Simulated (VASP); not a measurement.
# AgRh in VASP: further runs

The runs below take AgRh through single point, with PBEsol, PBE, r2SCAN.

All numbers are computed with VASP 6.6.1; they aren't measurements. Logs are shortened: lines on timing, memory, paths and dates and some standing lists are left out, and cuts for length are marked.

## (1) The cell of the first run

Symmetry: Pm, No. 6, monoclinic system. Conventional cell: a = 2.766 Å, b = 4.809 Å, c = 2.778 Å, α = 90.00°, β = 119.57°, γ = 90.00°. Within 3.6 Å of Ag (site symmetry m) lie 6 Ag at 2.77 to 2.79 Å and 6 Rh at 2.89 Å. Within 3.6 Å of Rh (site symmetry m) lie 6 Rh at 2.77 to 2.79 Å and 6 Ag at 2.89 Å.

## (2) Single point, PBEsol

The input, INCAR:

```
PREC     = Accurate       # precision mode
ENCUT    = 500            # plane-wave cutoff, eV
EDIFF    = 1E-6           # SCF threshold, eV
ISMEAR   = -1             # smearing method
SIGMA    = 0.05           # smearing width, eV
LREAL    = F              # projectors in reciprocal space
LASPH    = T              # aspherical terms in the spheres
NELM     = 120            # most SCF steps
ALGO     = Normal         # electronic algorithm
ISIF     = 2              # what is computed and relaxed
LWAVE    = F              # write WAVECAR
LCHARG   = T              # write CHGCAR
GGA      = PS             # functional
LELF     = T              # ELF
LVHAR    = T            
NBANDS   = 20             # bands
GGA_COMPAT= F
```

The input, KPOINTS:

```
Automatic mesh
0
Gamma
  9 9 5
```

The input, POSCAR:

```
AgRh
1.0
    2.7775881998      0.0138879410      0.0000000000
   -1.3767667902      2.3985179718      0.0000000000
    0.0000000000      0.0000000000      4.8086020000
Ag Rh
1 1
Direct
    0.0000000000      0.0000000000      0.5000000000
    0.6666666667      0.3333333333      0.0000000000
```

Potentials or basis: VASP PAW PBE potentials, release 64 (Ag, Rh_pv).

On the command line:

```console
$ cat potpaw_PBE.64/Ag/POTCAR potpaw_PBE.64/Rh_pv/POTCAR > POTCAR
$ mpirun -np 1 vasp_std > vasp.out
```

OUTCAR:

```text
PREC = Accurate
   ENCUT = 500
   EDIFF = 1E-6
   ISMEAR = -1
   LREAL = F
   LASPH = T
   NELM = 120
   ISIF = 2
   GGA = PS

 ion  position               nearest neighbor table
   1  0.000  0.000  0.500-   2 2.89   2 2.89   2 2.89   2 2.89   2 2.89   2 2.89
   2  0.667  0.333  0.000-   1 2.89   1 2.89   1 2.89   1 2.89   1 2.89   1 2.89

  Warning from LATTYP: Monoclinic adjustment (A1->A3, A2->A1, A3->A2)!
  LATTYP: Found a simple monoclinic cell.
 ALAT       =     2.7655696078
 B/A-ratio  =     1.7387383729
 C/A-ratio  =     1.0043583469
 COS(beta)  =    -0.4934813925

  Lattice vectors:

 A1 = (  -1.3767667902,   2.3985179718,   0.0000000000)
 A2 = (   0.0000000000,   0.0000000000,   4.8086020000)
 A3 = (   2.7775881998,   0.0138879410,   0.0000000000)

Analysis of symmetry for initial positions (statically):
=====================================================================
 Subroutine PRICEL returns:
 Original cell was already a primitive cell.

 Routine SETGRP: Setting up the symmetry group for a
 simple monoclinic supercell.

 Subroutine GETGRP returns: Found  2 space group operations
 (whereof  2 operations were pure point group operations)
 out of a pool of  4 trial point group operations.

The static configuration has the point symmetry C_1h.

Analysis of symmetry for dynamics (positions and initial velocities):
=====================================================================
 Subroutine PRICEL returns:
 Original cell was already a primitive cell.

 Routine SETGRP: Setting up the symmetry group for a
 simple monoclinic supercell.

 Subroutine GETGRP returns: Found  2 space group operations
 (whereof  2 operations were pure point group operations)
 out of a pool of  4 trial point group operations.

The dynamic configuration has the point symmetry C_1h.

 Subroutine INISYM returns: Found  2 space group operations
 (whereof  2 operations are pure point group operations),
 and found     1 'primitive' translations

----------------------------------------------------------------------------------------

                                     Primitive cell

  volume of cell :      32.1273

  direct lattice vectors                    reciprocal lattice vectors
     2.777588200  0.013887941  0.000000000     0.358994244  0.206065312  0.000000000
[... 78 lines left out ...]
   ISTART =      0    job   : 0-new  1-cont  2-samecut
   ICHARG =      2    charge: 1-file 2-atom 10-const
   ISPIN  =      1    spin polarized calculation?
   LNONCOLLINEAR =      F non collinear calculations
   LSORBIT =      F    spin-orbit coupling
   LASPH  =      T    aspherical Exc in radial PAW
   ENCUT  =  500.0 eV  36.75 Ry    6.06 a.u.   5.06  5.04  8.77*2*pi/ulx,y,z
   NELM   =    120;   NELMIN=  2; NELMDL= -5     # of ELM steps
   EDIFF  = 0.1E-05   stopping-criterion for ELM
   LREAL  =      F    real-space projection
   EDIFFG = 0.1E-04   stopping-criterion for IOM
   NSW    =      0    number of steps for IOM
   IBRION =     -1    ionic relax: 0-MD 1-quasi-New 2-CG
   NFREE  =      0    steps in history (QN), initial steepest desc. (CG)
   ISIF   =      2    stress and relaxation
   ISYM   =      2    0-nonsym 1-usesym 2-fastsym
   POTIM  = 0.5000    time-step for ionic-motion
   TEBEG  =    0.0;   TEEND  =   0.0 temperature during run
   PSTRESS=    0.0 pullay stress
   NELECT =      26.0000    total number of electrons
   NUPDOWN=      -1.0000    fix difference up-down
   EMIN   =  10.00;   EMAX   =-10.00  energy-range for DOS
   EFERMI =   0.00;   METHOD = LEGACY
   ISMEAR =    -1;   SIGMA  =   0.05  broadening in eV -4-tet -1-fermi 0-gaus
   EFERMI_NEDOS =   21; number of points for ismear=-14 and -15
   IALGO  =     38    algorithm
   IMIX   =      4    mixing-type and parameters
     AMIX     =   0.40;   BMIX     =  1.00
     AMIX_MAG =   1.60;   BMIX_MAG =  1.00
  volume/ion in A,a.u.               =      16.06       108.40
  Fermi-wavevector in a.u.,A,eV,Ry     =   1.525602  2.882969 31.667024  2.327461
  Thomas-Fermi vector in A             =   2.633750
   LORBIT       =      0    0 simple, 1 ext, 2 COOP (PROOUT), +10 PAW based schemes
   GGA     = PS    functional components
   LHFCALC =     F    Hartree Fock is set to
   AEXX    =    0.0000 exact exchange contribution
   IVDW    =     0    specifies the selected vdW correction
   LEPSILON=     F    determine dielectric tensor
   LRPA    =     F    only Hartree local field effects (RPA)
 non-spin polarized calculation
  energy-cutoff  :      500.00
  volume of cell :       32.13
 maximum number of plane-waves:       829
   NGX = 11   NGY = 11   NGZ = 17

 number of electron      25.9999993 magnetization

 Free energy of the ion-electron system (eV)
  ---------------------------------------------------
  ext. energy  EPLUGINS =         0.00000000
  ---------------------------------------------------
  free energy    TOTEN  =       -10.82239174 eV

  energy without entropy =      -10.79253119  energy(sigma->0) =      -10.80746146

 E-fermi :   8.6966     XC(G=0): -12.9878

 val. band max:        8.6901027055   @ k =   0.0000   0.1111   0.4000
 cond. band min:       8.7016766784   @ k =   0.1111   0.0000   0.4000
 fundamental gap:      0.0115739728
 Fermi energy:         8.6966074056

 k-point     1 :       0.0000    0.0000    0.0000
  band No.  band energies     occupation
      1     -37.0447      2.00000
      2     -37.0370      2.00000
      3     -36.8899      2.00000
      4       1.4346      2.00000
      5       2.9299      2.00000
      6       4.4073      2.00000
[... 541 lines left out ...]
     19      23.5177      0.00000
     20      24.5343      0.00000

 [... further k-points ...]

------------------------ aborting loop because EDIFF is reached ----------------------------------------

  FORCE on cell =-STRESS in cart. coord.  units (eV):
  Direction    XX          YY          ZZ          XY          YZ          ZX
  --------------------------------------------------------------------------------------
  -------------------------------------------------------------------------------------
  Total       -2.1725713     -2.1717864     -2.0103209     -0.1389797      0.0000000      0.0000000
  in kB     -108.3453563   -108.3062115   -100.2539877     -6.9308705      0.0000000      0.0000000
  external PRESSURE =    -105.6351852 kB  Pullay stress =       0.0000000 kB

 VOLUME and BASIS-vectors are now :
 -----------------------------------------------------------------------------
  energy-cutoff  :      500.00
  volume of cell :       32.13
      direct lattice vectors                 reciprocal lattice vectors
     2.777588200  0.013887941  0.000000000     0.358994244  0.206065312  0.000000000
    -1.376766790  2.398517972  0.000000000    -0.002078655  0.415730959  0.000000000
     0.000000000  0.000000000  4.808602000     0.000000000  0.000000000  0.207960651

 POSITION                                       TOTAL-FORCE (eV/Angst)
 -----------------------------------------------------------------------------------
      0.00000      0.00000      2.40430         0.008987     -0.000159      0.000000
      1.39280      0.80876      0.00000        -0.008987      0.000159      0.000000
 -----------------------------------------------------------------------------------
    total drift:                                0.000116     -0.000031      0.000000

  FREE ENERGIE OF THE ION-ELECTRON SYSTEM (eV)
  ---------------------------------------------------
  free  energy   TOTEN  =       -10.8223917356 eV

  energy  without entropy=      -10.7925311869  energy(sigma->0) =      -10.80746146
```

Run time: 98 s. Hardware: 1 thread of Intel Xeon 8481C, shared host; peak memory 0.2 GiB.

What came out:

| Item | Value |
| --- | --- |
| Free energy | -10.8224 eV |
| Pressure | -10.6 GPa |
| Largest force | 0.009 eV/Å |
| Band gap on the k mesh | zero (bands 13 and 14 overlap by 1.08 eV) |

Forces on the atoms (eV/Å):
```
Ag   0.009  0.000  0.000
Rh  -0.009  0.000  0.000
```

Levels at points of the mesh, in eV from the Fermi level:
```csv
k point,band 10,band 11,band 12,band 13,band 14,band 15,band 16,band 17
"(0.00, 0.00, 0.00)",-3.05,-2.00,-1.86,0.08,0.09,0.11,5.27,16.52
```

Caveat: the cell stands under tension; the PAW data sets were made with another functional, which shifts forces and pressure a little.

## (3) Single point, PBE

The input, INCAR:

```
  ALGO = Normal
  EDIFF = 1E-6
  ENCUT = 500
  GGA = PE
  GGA_COMPAT = False
  ISIF = 2
  ISMEAR = -1
  LASPH = True
  LCHARG = True
  LELF = True
  LREAL = False
  LVHAR = True
  LWAVE = False
  NBANDS = 20
  NELM = 120
  PREC = Accurate
  SIGMA = 0.05
```

The input, KPOINTS:

```
k-points
0
Gamma
  9 9 5
```

The input, POSCAR:

```
AgRh
1.0
    2.7775881998      0.0000000000      0.0000000000
   -1.3887940999      2.4054619423      0.0000000000
    0.0000000000      0.0000000000      4.8086020000
Ag Rh
1 1
Direct
    0.0000000000      0.0000000000      0.5000000000
    0.6666666667      0.3333333333      0.0000000000
```

Potentials or basis: VASP PAW PBE potentials, release 64 (Ag, Rh_pv).

On the command line:

```console
$ cat potpaw_PBE.64/Ag/POTCAR potpaw_PBE.64/Rh_pv/POTCAR > POTCAR
$ mpirun -np 1 vasp_std > vasp.out
```

Run time: 16 s. Hardware: 1 thread of Intel Xeon 8481C, shared host; peak memory 0.15 GiB.

Results (log left out):

```yaml
Free_energy: -9.4455 eV
Pressure: -2.3 GPa
Band_gap_on_the_k_mesh: zero (bands 13 and 14 overlap by 1.05 eV)
```

Stress tensor (GPa, compression positive):
```
-2.34  0.00  0.00
 0.00 -2.34  0.00
 0.00  0.00 -2.13
```

Levels at points of the mesh, in eV from the Fermi level:
```csv
k point,band 10,band 11,band 12,band 13,band 14,band 15,band 16,band 17
"(0.00, 0.00, 0.00)",-3.10,-1.92,-1.92,0.09,0.09,0.16,5.31,16.58
```

## (4) Single point, r2SCAN (15.42 Å³/atom)

This run uses another cell than the first one, of 15.42 Å³/atom.

The input, POSCAR:

```
AgRh
1.0
    2.7400486223      0.0000000000      0.0000000000
   -1.3700243112      2.3729517146      0.0000000000
    0.0000000000      0.0000000000      4.7436129252
Ag Rh
1 1
Direct
    0.0000000000      0.0000000000      0.5000000000
    0.6666666667      0.3333333333      0.0000000000
```

The input, INCAR.step1:

```
PREC     = Accurate       # precision mode
ENCUT    = 550            # plane-wave cutoff, eV
ISMEAR   = -1             # smearing method
SIGMA    = 0.05           # smearing width, eV
LREAL    = F              # projectors in reciprocal space
LASPH    = T              # aspherical terms in the spheres
NELM     = 120            # most SCF steps
NBANDS   = 20             # bands
GGA      = PE             # functional
ALGO     = Normal         # electronic algorithm
EDIFF    = 1E-5           # SCF threshold, eV
LWAVE    = T              # write WAVECAR
LCHARG   = F              # write CHGCAR
GGA_COMPAT= F
```

The input, INCAR.step2:

```
PREC     = Accurate       # precision mode
ENCUT    = 550            # plane-wave cutoff, eV
EDIFF    = 1E-6           # SCF threshold, eV
ISMEAR   = -1             # smearing method
SIGMA    = 0.05           # smearing width, eV
LREAL    = F              # projectors in reciprocal space
LASPH    = T              # aspherical terms in the spheres
NELM     = 120            # most SCF steps
ALGO     = Normal         # electronic algorithm
ISIF     = 2              # what is computed and relaxed
LWAVE    = F              # write WAVECAR
LCHARG   = F              # write CHGCAR
METAGGA  = R2SCAN         # meta-GGA
LMIXTAU  = T            
NBANDS   = 20             # bands
ISTART   = 1            
GGA_COMPAT= F
```

The input, KPOINTS:

```
regular mesh
0
Gamma
  11 11 6
```

On the command line:

```console
$ cat potpaw_PBE.64/Ag/POTCAR potpaw_PBE.64/Rh_pv/POTCAR > POTCAR
$ cp INCAR.step1 INCAR
$ mpirun -np 1 vasp_std > vasp.out
$ cp INCAR.step2 INCAR
$ mpirun -np 1 vasp_std > vasp.out
```

Run time: 2.5 min. Hardware: 1 thread of Intel Xeon 8481C, shared host; peak memory 0.19 GiB.

Results (log left out):

- Free energy: -44.9683 eV
- Pressure: 0.3 GPa
- Band gap on the k mesh: zero (bands 13 and 14 overlap by 1.49 eV)

Stress tensor (GPa, compression positive):
```
 0.75  0.00  0.00
 0.00  0.75  0.00
 0.00  0.00 -0.54
```

Levels at points of the mesh, in eV from the Fermi level:
| k point | band 10 | band 11 | band 12 | band 13 | band 14 | band 15 | band 16 | band 17 |
| --- | --- | --- | --- | --- | --- | --- | --- | --- |
| (0.00, 0.00, 0.00) | -3.35 | -1.93 | -1.93 | 0.15 | 0.15 | 0.28 | 5.93 | 17.56 |
| (0.00, 0.00, 0.50) | -3.44 | -2.68 | -1.72 | -1.72 | 0.11 | 0.11 | 12.42 | 13.53 |

Caveat: the PAW data sets were made with another functional, which shifts forces and pressure a little.

## (5) Single point, PBEsol

The input, INCAR:

```
SYSTEM = AgRh
  PREC = Accurate
  ENCUT = 500
  EDIFF = 1E-6
  ISMEAR = -1
  SIGMA = 0.05
  LREAL = .False.
  LASPH = .True.
  NELM = 120
  ALGO = Normal
  ISIF = 2
  LWAVE = .False.
  LCHARG = .False.
  GGA = PS
  NBANDS = 20
  GGA_COMPAT = .False.
```

The input, KPOINTS:

```
regular mesh
0
Gamma
  9 9 5
  0 0 0
```

The input, POSCAR:

```
AgRh
1.0
    2.7775881998     -0.0138879410      0.0000000000
   -1.4008214096      2.4124059128      0.0000000000
    0.0000000000      0.0000000000      4.8086020000
Ag Rh
1 1
Direct
    0.0000000000      0.0000000000      0.5000000000
    0.6666666667      0.3333333333      0.0000000000
```

Potentials or basis: VASP PAW PBE potentials, release 64 (Ag, Rh_pv).

On the command line:

```console
$ cat potpaw_PBE.64/Ag/POTCAR potpaw_PBE.64/Rh_pv/POTCAR > POTCAR
$ mpirun -np 1 vasp_std > vasp.out
```

OUTCAR:

```text
SYSTEM = AgRh
   PREC = Accurate
   ENCUT = 500
   EDIFF = 1E-6
   ISMEAR = -1
   LREAL = .False.
   LASPH = .True.
   NELM = 120
   ISIF = 2
   GGA = PS

 ion  position               nearest neighbor table
   1  0.000  0.000  0.500-   2 2.89   2 2.89   2 2.89   2 2.89   2 2.89   2 2.89
   2  0.667  0.333  0.000-   1 2.89   1 2.89   1 2.89   1 2.89   1 2.89   1 2.89

  LATTYP: Found a simple monoclinic cell.
 ALAT       =     2.7655696078
 B/A-ratio  =     1.7387383729
 C/A-ratio  =     1.0043583469
[... 742 lines left out ...]
------------------------ aborting loop because EDIFF is reached ----------------------------------------

  FORCE on cell =-STRESS in cart. coord.  units (eV):
  Direction    XX          YY          ZZ          XY          YZ          ZX
  --------------------------------------------------------------------------------------
  -------------------------------------------------------------------------------------
  Total       -2.1726238     -2.1718359     -2.0103701      0.1389633      0.0000000      0.0000000
  in kB     -108.3479714   -108.3086792   -100.2564389      6.9300489      0.0000000      0.0000000
  external PRESSURE =    -105.6376965 kB  Pullay stress =       0.0000000 kB

 VOLUME and BASIS-vectors are now :
 -----------------------------------------------------------------------------
  energy-cutoff  :      500.00
  volume of cell :       32.13
      direct lattice vectors                 reciprocal lattice vectors
     2.777588200 -0.013887941  0.000000000     0.361072899  0.209665647  0.000000000
    -1.400821410  2.412405913  0.000000000     0.002078655  0.415730959  0.000000000
     0.000000000  0.000000000  4.808602000     0.000000000  0.000000000  0.207960651

 POSITION                                       TOTAL-FORCE (eV/Angst)
 -----------------------------------------------------------------------------------
      0.00000      0.00000      2.40430        -0.008987     -0.000159      0.000000
      1.38478      0.79488      0.00000         0.008987      0.000159      0.000000
 -----------------------------------------------------------------------------------
    total drift:                               -0.000116     -0.000031     -0.000000

  FREE ENERGIE OF THE ION-ELECTRON SYSTEM (eV)
  ---------------------------------------------------
  free  energy   TOTEN  =       -10.8223918530 eV

  energy  without entropy=      -10.7925312882  energy(sigma->0) =      -10.80746157
```

OSZICAR:

```text
N       E                     dE             d eps       ncg     rms          rms(c)
DAV:   1     0.212224152184E+03    0.21222E+03   -0.15390E+04  4920   0.135E+03
DAV:   2    -0.744955033573E+01   -0.21967E+03   -0.21352E+03  5112   0.370E+02
DAV:   3    -0.117557807534E+02   -0.43062E+01   -0.42859E+01  5584   0.581E+01
DAV:   4    -0.117794509912E+02   -0.23670E-01   -0.23668E-01  5348   0.430E+00
DAV:   5    -0.117797887696E+02   -0.33778E-03   -0.33778E-03  5588   0.536E-01    0.997E+00
DAV:   6    -0.108898665777E+02    0.88992E+00   -0.32303E+00  5352   0.205E+01    0.599E+00
DAV:   7    -0.108581864833E+02    0.31680E-01   -0.64863E-01  5252   0.781E+00    0.252E+00
DAV:   8    -0.108301535255E+02    0.28033E-01   -0.24372E-01  5204   0.516E+00    0.192E+00
DAV:   9    -0.108225186737E+02    0.76349E-02   -0.23248E-02  5532   0.142E+00    0.131E-01
DAV:  10    -0.108224047377E+02    0.11394E-03   -0.94331E-04  5456   0.205E-01    0.480E-02
DAV:  11    -0.108223932808E+02    0.11457E-04   -0.45057E-05  5632   0.655E-02    0.195E-02
DAV:  12    -0.108223921872E+02    0.10936E-05   -0.10766E-05  5480   0.258E-02    0.487E-03
DAV:  13    -0.108223918530E+02    0.33423E-06   -0.28951E-07  2752   0.529E-03
   1 F= -.10822392E+02 E0= -.10807462E+02  d E =-.298606E-01
```

stdout:

```text
POSCAR found type information on POSCAR AgRh
 POSCAR found :  2 types and       2 ions
 scaLAPACK will be used
 -----------------------------------------------------------------------------
|                                                                             |
|                                                                             |
|     You enforced a specific xc type in the INCAR file but a different       |
|     I HOPE YOU KNOW WHAT YOU ARE DOING!                                     |
|                                                                             |
 -----------------------------------------------------------------------------

 LDA part: xc-table for (Slater+PW92), standard interpolation
 POSCAR, INCAR and KPOINTS ok, starting setup
 FFT: planning ... GRIDC
 FFT: planning ... GRID_SOFT
 FFT: planning ... GRID
 WAVECAR not read
 entering main loop
```

Run time: 58 s. Hardware: 1 thread of Intel Xeon 8481C, shared host; peak memory 0.2 GiB.

What came out:

```yaml
Free_energy: -10.8224 eV
Pressure: -10.6 GPa
Largest_force: 0.009 eV/Å
Band_gap_on_the_k_mesh: zero (bands 13 and 14 overlap by 1.08 eV)
```

Forces on the atoms (eV/Å):
```
Ag  -0.009  0.000  0.000
Rh   0.009  0.000  0.000
```

Caveat: the cell stands under tension; the PAW data sets were made with another functional, which shifts forces and pressure a little.

## (6) Summary

```tsv
level	cell	k mesh	cutoff (eV)	gap on the mesh (eV)	pressure (GPa)	largest force (eV/Å)
PBEsol	a = 2.778, b = 2.766, c = 4.809 Å, angles 90.0, 90.0, 119.6°, 2 atoms	9 × 9 × 5	500	none	-10.6	0.01
PBE	a = 2.778, b = 2.778, c = 4.809 Å, angles 90.0, 90.0, 120.0°, 2 atoms	9 × 9 × 5	500	none	-2.3	-
r2SCAN	a = 2.740, b = 2.740, c = 4.744 Å, angles 90.0, 90.0, 120.0°, 2 atoms	11 × 11 × 6	550	none	0.3	-
PBEsol	a = 2.778, b = 2.790, c = 4.809 Å, angles 90.0, 90.0, 120.4°, 2 atoms	9 × 9 × 5	500	none	-10.6	0.01
```

Alike in all rows: task single point; potentials or basis VASP PAW PBE potentials, release 64 (Ag, Rh_pv); no spin polarisation; smearing fermi-dirac 0.05 eV.

Caveats: the PAW data sets were made with another functional, which shifts forces and pressure a little (at least some runs); the cell stands under tension (at least some runs).

Total energies depend on the potentials used, so only differences within one code and one set of settings carry meaning.

The gap in the log of VASP goes by the Fermi energy; the results here count the filled bands.